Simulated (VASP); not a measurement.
# MnCuS2 (C2/m) in VASP: single point with LDA

Aim: the single point of MnCuS2 with LDA.

All numbers are computed with VASP 6.6.1; they aren't measurements. Logs are shortened: lines on timing, memory, paths and dates and some standing lists are left out, and cuts for length are marked.

### 1 The cell of the first run

Symmetry: C2/m, No. 12, monoclinic system. Conventional cell: a = 6.531 Å, b = 3.406 Å, c = 6.965 Å, α = 90.00°, β = 104.60°, γ = 90.00°. Cu (site symmetry 2/m) has 2 S at 2.41 Å within 3.2 Å. Mn (site symmetry 2/m) has 6 S at 2.11 to 2.65 Å within 2.8 Å. Within 2.8 Å of S (site symmetry m) lie 3 Mn at 2.11 to 2.65 Å and 1 Cu at 2.41 Å and 1 S at 2.50 Å.

### 2 Single point, LDA, collinear spin, ferrimagnetic start

The input, INCAR:

```
SYSTEM = MnCuS2
PREC = Accurate
ENCUT = 520
EDIFF = 1E-6
ISMEAR = -1
SIGMA = 0.1
LREAL = .False.
LASPH = .True.
NELM = 150
ALGO = Normal
ISIF = 2
LWAVE = .False.
LCHARG = .False.
ISPIN = 2
MAGMOM = 1 -4.5 0 0
LORBIT = 11
LMAXMIX = 4
NBANDS = 30
```

The input, KPOINTS:

```
Automatic mesh
0
Gamma
  6 6 3
  0 0 0
```

The input, POSCAR:

```
MnCuS2
1.0
    0.0000000000      3.4058192500      0.0000000000
    3.2652871000     -1.7029091200      0.0000000000
    1.7557093400      0.0000000000     -6.7402499200
Cu Mn S
1 1 2
Direct
    0.5000000000      0.0000000000      0.5000000000
    0.0000000000      0.0000000000      0.0000000000
    0.4160000000      0.8320000000      0.8570000000
    0.5840000000      0.1680000000      0.1430000000
```

Potentials or basis: VASP PAW LDA potentials, release 64 (Cu, Mn_pv, S).

On the command line:

```sh
$ cat potpaw_LDA.64/Cu/POTCAR potpaw_LDA.64/Mn_pv/POTCAR potpaw_LDA.64/S/POTCAR > POTCAR
$ mpirun -np 1 vasp_std > vasp.out
```

OUTCAR:

```text
SYSTEM = MnCuS2
   PREC = Accurate
   ENCUT = 520
   EDIFF = 1E-6
   ISMEAR = -1
   LREAL = .False.
   LASPH = .True.
   NELM = 150
   ISIF = 2
   ISPIN = 2
   LORBIT = 11

 ion  position               nearest neighbor table
   1  0.500  0.000  0.500-   3 2.41   4 2.41
   2  0.000  0.000  0.000-   3 2.11   4 2.11   4 2.11   3 2.11   4 2.65   3 2.65
   3  0.416  0.832  0.857-   2 2.11   2 2.11   1 2.41   4 2.50   2 2.65
   4  0.584  0.168  0.143-   2 2.11   2 2.11   1 2.41   3 2.50   2 2.65

  LATTYP: Found a base centered monoclinic cell.
 ALAT       =     6.5305742000
 B/A-ratio  =     0.5215191108
 C/A-ratio  =     1.0665466730
 COS(beta)  =    -0.2520701303

  Lattice vectors:

 A1 = (  -3.2652871000,  -1.7029101300,   0.0000000000)
 A2 = (  -3.2652871000,   1.7029091200,   0.0000000000)
 A3 = (   1.7557093400,   0.0000000000,  -6.7402499200)

Analysis of symmetry for initial positions (statically):
=====================================================================
 Subroutine PRICEL returns:
 Original cell was already a primitive cell.

 Routine SETGRP: Setting up the symmetry group for a
 base centered monoclinic supercell.

 Subroutine GETGRP returns: Found  4 space group operations
 (whereof  4 operations were pure point group operations)
 out of a pool of  4 trial point group operations.

The static configuration has the point symmetry C_2h.

Analysis of symmetry for dynamics (positions and initial velocities):
=====================================================================
 Subroutine PRICEL returns:
 Original cell was already a primitive cell.

 Routine SETGRP: Setting up the symmetry group for a
 base centered monoclinic supercell.

 Subroutine GETGRP returns: Found  4 space group operations
 (whereof  4 operations were pure point group operations)
 out of a pool of  4 trial point group operations.

The dynamic configuration has the point symmetry C_2h.

Analysis of structural, dynamic, and magnetic symmetry:
=====================================================================
 Subroutine PRICEL returns:
 Original cell was already a primitive cell.

 Routine SETGRP: Setting up the symmetry group for a
 base centered monoclinic supercell.

 Subroutine GETGRP returns: Found  4 space group operations
 (whereof  4 operations were pure point group operations)
 out of a pool of  4 trial point group operations.

The overall configuration has the point symmetry C_2h.

 Subroutine INISYM returns: Found  4 space group operations
 (whereof  4 operations are pure point group operations),
 and found     1 'primitive' translations

----------------------------------------------------------------------------------------

                                     Primitive cell

  volume of cell :      74.9582

  direct lattice vectors                    reciprocal lattice vectors
     0.000000000  3.405819250  0.000000000     0.153125847  0.293615112  0.039886426
     3.265287100 -1.702909120  0.000000000     0.306251784  0.000000000  0.079772876
     1.755709340  0.000000000 -6.740249920     0.000000000  0.000000000 -0.148362451

  length of vectors
     3.405819250  3.682661988  6.965162186     0.333539032  0.316470957  0.148362451

  position of ions in fractional coordinates (direct lattice)
     0.500000000  1.000000000  0.500000000
     0.000000000  0.000000000  0.000000000
     0.416000000  0.832000000  0.857000000
     0.584000000  0.168000000  0.143000000

  ion indices of the primitive-cell ions
   primitive index   ion index
                 1           1
                 2           2
                 3           3
                 4           4

----------------------------------------------------------------------------------------

 KPOINTS: Automatic mesh

Automatic generation of k-mesh.
 Grid dimensions read from file:
 generate k-points for:    6    6    3

 Generating k-lattice:

  Cartesian coordinates                     Fractional coordinates (reciprocal lattice)
     0.025520974  0.048935852  0.006647738     0.166666667  0.000000000  0.000000000
     0.051041964  0.000000000  0.013295479     0.000000000  0.166666667 -0.000000000
     0.000000000  0.000000000 -0.049454150     0.000000000  0.000000000  0.333333333

  Length of vectors
     0.055589839  0.052745160  0.049454150

  Shift w.r.t. Gamma in fractional coordinates (k-lattice)
     0.000000000  0.000000000  0.000000000

 Subroutine IBZKPT returns following result:
 ===========================================

 Found     34 irreducible k-points:

 Following reciprocal coordinates:
            Coordinates               Weight
  0.000000  0.000000  0.000000      1.000000
  0.166667  0.000000  0.000000      4.000000
  0.333333  0.000000  0.000000      4.000000
  0.500000  0.000000 -0.000000      2.000000
  0.000000  0.166667  0.000000      2.000000
  0.166667  0.166667  0.000000      4.000000
[... 16 lines left out ...]
  0.500000  0.166667  0.333333      4.000000
 -0.333333  0.166667  0.333333      4.000000
 [... further k-points ...]
   k-points           NKPTS =     34   k-points in BZ     NKDIM =     34   number of bands    NBANDS=     30
   number of dos      NEDOS =    301   number of ions     NIONS =      4
   total plane-waves  NPLWV =  42336
   dimension x,y,z NGX =    28 NGY =   28 NGZ =   54
   dimension x,y,z NGXF=    56 NGYF=   56 NGZF=  108
   ions per type =               1   1   2
   NGX,Y,Z   is equivalent  to a cutoff of  13.67, 12.64, 12.89 a.u.
   NGXF,Y,Z  is equivalent  to a cutoff of  27.33, 25.28, 25.78 a.u.
 SYSTEM =  MnCuS2
   PREC   = accura    normal or accurate (medium, high low for compatibility)
   ISTART =      0    job   : 0-new  1-cont  2-samecut
   ICHARG =      2    charge: 1-file 2-atom 10-const
   ISPIN  =      2    spin polarized calculation?
   LNONCOLLINEAR =      F non collinear calculations
   LSORBIT =      F    spin-orbit coupling
   LASPH  =      T    aspherical Exc in radial PAW
   ENCUT  =  520.0 eV  38.22 Ry    6.18 a.u.   6.33  6.85 12.95*2*pi/ulx,y,z
   NELM   =    150;   NELMIN=  2; NELMDL= -5     # of ELM steps
   EDIFF  = 0.1E-05   stopping-criterion for ELM
   LREAL  =      F    real-space projection
   EDIFFG = 0.1E-04   stopping-criterion for IOM
   NSW    =      0    number of steps for IOM
   IBRION =     -1    ionic relax: 0-MD 1-quasi-New 2-CG
   NFREE  =      0    steps in history (QN), initial steepest desc. (CG)
   ISIF   =      2    stress and relaxation
   ISYM   =      2    0-nonsym 1-usesym 2-fastsym
   POTIM  = 0.5000    time-step for ionic-motion
   TEBEG  =    0.0;   TEEND  =   0.0 temperature during run
   PSTRESS=    0.0 pullay stress
   NELECT =      36.0000    total number of electrons
   NUPDOWN=      -1.0000    fix difference up-down
   EMIN   =  10.00;   EMAX   =-10.00  energy-range for DOS
   EFERMI =   0.00;   METHOD = LEGACY
   ISMEAR =    -1;   SIGMA  =   0.10  broadening in eV -4-tet -1-fermi 0-gaus
   EFERMI_NEDOS =   21; number of points for ismear=-14 and -15
   IALGO  =     38    algorithm
   IMIX   =      4    mixing-type and parameters
     AMIX     =   0.40;   BMIX     =  1.00
     AMIX_MAG =   1.60;   BMIX_MAG =  1.00
  volume/ion in A,a.u.               =      18.74       126.46
  Fermi-wavevector in a.u.,A,eV,Ry     =   1.282043  2.422710 22.363010  1.643635
  Thomas-Fermi vector in A             =   2.414378
   LORBIT       =     11    0 simple, 1 ext, 2 COOP (PROOUT), +10 PAW based schemes
   GGA     = CA    functional components
   LHFCALC =     F    Hartree Fock is set to
   AEXX    =    0.0000 exact exchange contribution
   IVDW    =     0    specifies the selected vdW correction
   LEPSILON=     F    determine dielectric tensor
   LRPA    =     F    only Hartree local field effects (RPA)
 spin polarized calculation
  energy-cutoff  :      520.00
  volume of cell :       74.96
 maximum number of plane-waves:      2038
 NGX is ok and might be reduce to    28
   NGX = 13   NGY = 13   NGZ = 25

 number of electron      35.9999994 magnetization      -1.9453211

 Free energy of the ion-electron system (eV)
  ---------------------------------------------------
  ext. energy  EPLUGINS =         0.00000000
  ---------------------------------------------------
  free energy    TOTEN  =       -23.40628374 eV

  energy without entropy =      -23.29259421  energy(sigma->0) =      -23.34943898

 E-fermi :   4.5127     XC(G=0): -10.2420

 val. band max:        4.5120593872   @ k =   0.0000   0.3333   0.0000
 cond. band min:       4.5192145125   @ k =   0.0000   0.3333   0.3333
 fundamental gap:      0.0071551253
 Fermi energy:         4.5126913265

 spin component 1

 k-point     1 :       0.0000    0.0000    0.0000
  band No.  band energies     occupation
      1     -42.4881      1.00000
      2     -42.2627      1.00000
      3     -42.1189      1.00000
      4     -10.9417      1.00000
      5      -7.6921      1.00000
      6      -2.0698      1.00000
[... 22 lines left out ...]
     29      15.2678      0.00000
     30      15.4089      0.00000

 k-point     2 :       0.1667    0.0000    0.0000
  band No.  band energies     occupation
      1     -42.4957      1.00000
      2     -42.2631      1.00000
      3     -42.1184      1.00000
      4     -10.6198      1.00000
      5      -7.7260      1.00000
      6      -1.8127      1.00000
[... 22 lines left out ...]
     29      14.3940      0.00000
     30      14.6941      0.00000

 k-point     3 :       0.3333    0.0000    0.0000
  band No.  band energies     occupation
      1     -42.5108      1.00000
      2     -42.2638      1.00000
      3     -42.1175      1.00000
      4      -9.8304      1.00000
      5      -7.8501      1.00000
      6      -1.3904      1.00000
[... 682 lines left out ...]
     29      14.5641      0.00000
     30      15.3008      0.00000

 k-point    24 :      -0.3333    0.1667    0.3333
  band No.  band energies     occupation
      1     -42.5106      1.00000
      2     -42.2627      1.00000
      3     -42.1174      1.00000
      4      -9.9765      1.00000
      5      -7.8652      1.00000
      6      -1.0172      1.00000
[... 22 lines left out ...]
     29      14.5751      0.00000
     30      15.7384      0.00000

 [... further k-points ...]

 spin component 2

 k-point     1 :       0.0000    0.0000    0.0000
  band No.  band energies     occupation
      1     -44.0727      1.00000
      2     -44.0464      1.00000
      3     -43.9225      1.00000
      4     -11.0272      1.00000
      5      -7.7341      1.00000
      6      -2.2717      1.00000
[... 22 lines left out ...]
     29      14.9668      0.00000
     30      15.0564      0.00000

 k-point     2 :       0.1667    0.0000    0.0000
  band No.  band energies     occupation
      1     -44.0733      1.00000
      2     -44.0530      1.00000
      3     -43.9219      1.00000
      4     -10.7010      1.00000
      5      -7.7780      1.00000
      6      -2.0072      1.00000
[... 22 lines left out ...]
     29      14.2685      0.00000
     30      14.5120      0.00000

 k-point     3 :       0.3333    0.0000    0.0000
  band No.  band energies     occupation
      1     -44.0749      1.00000
      2     -44.0657      1.00000
      3     -43.9207      1.00000
      4      -9.8973      1.00000
      5      -7.9218      1.00000
      6      -1.5993      1.00000
[... 682 lines left out ...]
     29      14.3510      0.00000
     30      15.1318      0.00000

 k-point    24 :      -0.3333    0.1667    0.3333
  band No.  band energies     occupation
      1     -44.0732      1.00000
      2     -44.0660      1.00000
      3     -43.9208      1.00000
      4     -10.0463      1.00000
      5      -7.9334      1.00000
      6      -1.2573      1.00000
[... 22 lines left out ...]
     29      14.4263      0.00000
     30      15.5698      0.00000

 [... further k-points ...]
[... 5 lines left out ...]
  --------------------------------------------------------------------------------------
  -------------------------------------------------------------------------------------
  Total       -2.6418500      5.4784451     -2.3748330     -0.0000006     -0.0000007     -4.2197092
  in kB      -56.4676579    117.0978512    -50.7603585     -0.0000124     -0.0000160    -90.1932712
  external PRESSURE =       3.2899449 kB  Pullay stress =       0.0000000 kB

 VOLUME and BASIS-vectors are now :
 -----------------------------------------------------------------------------
  energy-cutoff  :      520.00
  volume of cell :       74.96
      direct lattice vectors                 reciprocal lattice vectors
     0.000000000  3.405819250  0.000000000     0.153125847  0.293615112  0.039886426
     3.265287100 -1.702909120  0.000000000     0.306251784  0.000000000  0.079772876
     1.755709340  0.000000000 -6.740249920     0.000000000  0.000000000 -0.148362451

 POSITION                                       TOTAL-FORCE (eV/Angst)
 -----------------------------------------------------------------------------------
      0.87785      1.70291     -3.37012         0.000000      0.000000      0.000000
      0.00000      0.00000      0.00000         0.000000     -0.000000      0.000000
      4.22136      0.00000     -5.77639        -2.218541     -0.000000      4.076375
      0.79963      1.70291     -0.96386         2.218541      0.000000     -4.076375
 -----------------------------------------------------------------------------------
    total drift:                                0.000000      0.000000     -0.000000

  FREE ENERGIE OF THE ION-ELECTRON SYSTEM (eV)
  ---------------------------------------------------
  free  energy   TOTEN  =       -23.4062837408 eV

  energy  without entropy=      -23.2925942117  energy(sigma->0) =      -23.34943898

 total charge

# of ion       s       p       d       tot
------------------------------------------
    1        0.375   0.150   9.258   9.783
    2        0.365   6.431   5.290  12.087
    3        1.343   2.368   0.000   3.712
    4        1.343   2.368   0.000   3.712
--------------------------------------------------
tot          3.427  11.318  14.548  29.293

 magnetization (x)

# of ion       s       p       d       tot
------------------------------------------
    1       -0.012  -0.006  -0.003  -0.021
    2       -0.023  -0.031  -1.758  -1.812
    3        0.002   0.016   0.000   0.017
    4        0.002   0.016   0.000   0.017
--------------------------------------------------
tot         -0.031  -0.006  -1.761  -1.798
```

Run time: 3 min. Hardware: 1 thread of Intel Xeon Platinum 8259CL at 2.50GHz (Skylake/Cascade Lake), shared host; peak memory 0.25 GiB.

Results:

```
Free energy                                           : -23.4063 eV
Pressure                                              : 0.3 GPa
Largest force                                         : 4.641 eV/Å
Net moment                                            : -1.95 μB per cell
Site moments                                          : Cu -0.02; Mn -1.81; S +0.02 μB
Valence electrons inside the program's atomic spheres : Cu 9.78; Mn 12.09; S 3.71
```

Forces on the atoms (eV/Å):
```
Cu   0.000  0.000  0.000
Mn   0.000  0.000  0.000
S   -2.219  0.000  4.076
S    2.219  0.000 -4.076
```

Stress tensor (GPa, compression positive):
```
-5.65  0.00 -9.02
 0.00 11.71  0.00
-9.02  0.00 -5.08
```

Caveat: the stress differs along the axes, from -6 to 12 GPa; semilocal functionals often make such compounds metallic where correlation or magnetic order opens a gap, which also shifts bond lengths; forces of over 1 eV/Å act on the atoms, so gaps and moduli don't describe the material at rest.
